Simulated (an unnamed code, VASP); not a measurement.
## IrO2 in VASP and in the unnamed code

```
O Ir
1.0
     3.15357    0.00000    0.00000
     0.00000    4.47149    0.00000
     0.00000    0.00000   27.88878
O Ir
12 6
Direct
  0.50000 0.14993 0.26508
  0.50000 0.79753 0.32747
  0.00000 0.30027 0.35137
  0.00000 0.70630 0.40939
  0.50000 0.20445 0.43009
  0.50000 0.81372 0.49001
  0.00000 0.31371 0.50999
  0.00000 0.70445 0.56991
  0.50000 0.20630 0.59061
  0.50000 0.80028 0.64863
  0.00000 0.29753 0.67253
  0.00000 0.64995 0.73492
  0.00000 0.01008 0.29867
  0.50000 0.50888 0.37926
  0.00000 0.00882 0.45996
  0.50000 0.50882 0.54004
  0.00000 0.00888 0.62074
  0.50000 0.51009 0.70133
```

Alike in both runs: functional PBEsol; k mesh 11 × 8 × 1; occupations gaussian, width 0.1 eV; no spin polarisation.

The unnamed code relaxed the structure, and its values are those at the end. VASP's run is a single point on that final structure, the one shown.

|  | VASP | unnamed code |
| --- | --- | --- |
| version | VASP 6.6.1 | unnamed code |
| potentials or method | VASP PAW PBE potentials, release 64 (O, Ir) | scalar-relativistic, plane waves, PAW |
| plane-wave cutoff (eV) | 520 | 420 |
| valence electrons in the cell | 126 | 174 |

|  | VASP | unnamed code | unnamed code less VASP |
| --- | --- | --- | --- |
| gap on the k mesh at the Fermi level (eV) | none | none | - |
| rms of the force components (eV/Å) | 0.052 | 0.007 | -0.0452 |

VASP's potentials were made for PBE, not for PBEsol. A gap of «none» marks a metal or a gap that the smearing closes. VASP's potentials hold 126 valence electrons a cell and the unnamed code's 174, so a difference there can come from the potentials and not from the codes. The unnamed code's warnings: xc potential rough in thin density.

Neither program's run includes spin-orbit coupling.

Cost of the runs:

|  | VASP | unnamed code |
| --- | --- | --- |
| wall time | not given | 13 min |
| run on | 1 core | 2 threads |
| processor | AMD EPYC 9R45 (Zen 5) | Arm Neoverse V1 |
| launch command | `mpirun -np 1 vasp_std > vasp.out` | `dft run input.yaml --threads 2 --pin off --max-ram 5120MiB --backend cpu --events-out ev --progress --plain --runs-dir out` |

Each run was timed once on a host shared with other jobs, which can slow it. The unnamed code's time covers its whole relaxation, of 7 steps. The unnamed code was a development build.
